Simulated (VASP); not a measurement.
## Zr: relaxation of cell and atoms with PBE

Zr:

```
Zr
1.0
     3.23200    0.00000    0.00000
    -1.61600    2.79899    0.00000
     0.00000    0.00000    5.14700
Zr
2
Direct
  0.33333 0.66667 0.25000
  0.66667 0.33333 0.75000
```

- Program: VASP 6.6.1
- Task: relaxation of cell and atoms
- Functional: PBE
- Potentials or basis: VASP PAW PBE potentials, release 64 (Zr_sv)
- Cutoff: 500 eV
- k mesh: 7 × 7 × 4
- Occupations: fermi-dirac, width 0.05 eV
- Spin: no spin polarisation
- Dipole correction: no
- Further INCAR settings: ALGO = Normal; EDIFF = 1e-07; IBRION = 2; EDIFFG = -0.01; NSW = 60; ISIF = 3

```json
{"Relaxed volume": "23.42 Å³/atom", "Relaxed cell": "a = 3.239 Å, b = 3.239 Å, c = 5.157 Å, α = 90.00°, β = 90.00°, γ = 120.00°", "Space group after relaxing (to 0.1 Å)": "P6_3/mmc (No. 194)", "Energy gained by relaxing": "0.3 meV/atom", "Ionic steps": "3", "Pressure after relaxing": "0.0 GPa", "Band gap on the k mesh": "zero (bands 12 and 13 overlap by 0.93 eV)"}
```

The path:
```csv
step,energy change (eV),largest force (eV/Å),pressure (GPa),volume (Å³)
1,0.0000,0.0000,0.58,46.56
2,0.0000,0.0000,-0.55,47.13
3,-0.0005,0.0000,0.00,46.85
```

Final structure:
```
Zr
1.0
     3.23889    0.00000    0.00000
    -1.61944    2.80496    0.00000
     0.00000    0.00000    5.15680
Zr
2
Direct
  0.33333 0.66667 0.25000
  0.66667 0.33333 0.75000
```

Levels at points of the mesh, in eV from the Fermi level:
| k point | band 9 | band 10 | band 11 | band 12 | band 13 | band 14 | band 15 | band 16 |
| --- | --- | --- | --- | --- | --- | --- | --- | --- |
| (0.00, 0.00, 0.00) | -5.72 | -3.08 | 0.79 | 0.79 | 0.95 | 1.08 | 1.48 | 1.48 |
| (0.00, 0.00, 0.50) | -4.01 | -4.01 | -0.02 | -0.02 | 0.70 | 0.70 | 0.70 | 0.70 |

Wall time 37 s on 1 thread of Intel Xeon 8481C, on a shared host, peak memory 0.16 GiB.

PBE usually gives volumes a little too large and moduli too small. Zero-point motion and thermal expansion aren't in these numbers.
